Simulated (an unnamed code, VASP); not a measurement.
**One calculation of La, two programs**

```
La
1.0
     3.75424    0.00000    0.00000
    -1.87712    3.25126    0.00000
     0.00000    0.00000    6.13067
La
2
Cartesian
  0.0000 2.1675 1.5327
  1.8771 1.0838 4.5980
```

Alike in both runs: task relaxation of cell and atoms; functional PBE; k mesh 10 × 10 × 5; occupations fermi-dirac, width 0.05 eV; collinear spin.

|  | VASP | unnamed code |
| --- | --- | --- |
| version | VASP 6.6.1 | unnamed code |
| potentials or method | VASP PAW PBE potentials, release 64 (La) | plane waves (420 eV) with PAW, scalar-relativistic |
| plane-wave cutoff (eV) | 600 | 420 |
| valence electrons in the cell | 22 | 22 |

|  | VASP | unnamed code | unnamed code less VASP |
| --- | --- | --- | --- |
| net moment per atom (μB) | 0.00 | 0.00 | 0.000 |
| relaxed volume (Å³/atom) | 37.79 | 37.70 | -0.090 |
| relaxed length of the cell vector where the two differ most in proportion (Å) | 3.783 | 3.779 | -0.0041 |

The unnamed code's warnings: seeded moment not kept.

Neither program's run includes spin-orbit coupling.
